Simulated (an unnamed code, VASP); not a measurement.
One calculation of Cu, two programs

INCAR

```
SYSTEM = Cu
PREC = Accurate
ENCUT = 600
EDIFF = 1E-6
ISMEAR = -1
SIGMA = 0.04
LREAL = .FALSE.
LASPH = .TRUE.
NELM = 120
ALGO = Normal
ISIF = 2
LWAVE = .FALSE.
LCHARG = .FALSE.
GGA = PE
NBANDS = 18
GGA_COMPAT = .FALSE.
```

The input KPOINTS:

```
regular mesh
0
G
  9 9 9
  0 0 0
```

File POSCAR:

```
Cu
1.0
    2.8855866400      0.0000000000      0.0000000000
    0.0000000000      2.8855866400      0.0000000000
    0.0000000000      0.0000000000      2.7521629000
Cu
2
Direct
    0.0000000000      0.0000000000      0.0000000000
    0.5000000000      0.5000000000      0.5000000000
```

File input.yaml:

```yaml
crystal:
  lattice:
    - [2.88558664, 0.0, 0.0]
    - [0.0, 2.88558664, 0.0]
    - [0.0, 0.0, 2.7521629]
  atoms:
    - { symbol: Cu, position: [0.0, 0.0, 0.0] }
    - { symbol: Cu, position: [0.5, 0.5, 0.5] }
kpoints:
  mp_grid: { grid: [9, 9, 9] }
scf:
  occupations: { method: fermi_dirac, width: 0.04 }
hamiltonian:
  xc: pbe
  pseudopotentials: { kind: all_electron, lapw: { basis_error: 0.003 } }
output:
  forces: true
  stress: true
  eigenvalues: true
```

Alike in both runs: task single point; functional PBE; k mesh 9 × 9 × 9; occupations fermi-dirac, width 0.04 eV; no spin polarisation.

|  | VASP | unnamed code |
| --- | --- | --- |
| version | VASP 6.6.1 | unnamed code |
| potentials or method | VASP PAW PBE potentials, release 64 (Cu), cutoff 600 eV | all-electron LAPW, scalar-relativistic |

```tsv
	VASP	unnamed code	unnamed code less VASP
gap on the k mesh at the Fermi level (eV)	none	none	-
pressure (GPa)	8.1	7.3	-0.80
traceless stress, the component that is largest in VASP (GPa)	-0.39	-0.32	+0.064
```

A gap of «none» marks a metal or a gap that the smearing closes. The unnamed code ran all-electron here, and VASP with PAW potentials.

Noted on the unnamed code's run: the k mesh is thin for a metal, which can move the energy by tens of meV per atom.

How long it took:

- unnamed code: 11 s of wall time on 1 thread of an Intel Xeon at 2.7 GHz, started by `dft run input.yaml --threads 1 --pin off --max-ram 3072MiB --backend cpu --events-out ev --progress --plain --runs-dir out`.

Each run was timed once on a host shared with other jobs, which can slow it. A time includes anything else that the run computed. The unnamed code was a development build. These times show the scale of the cost.
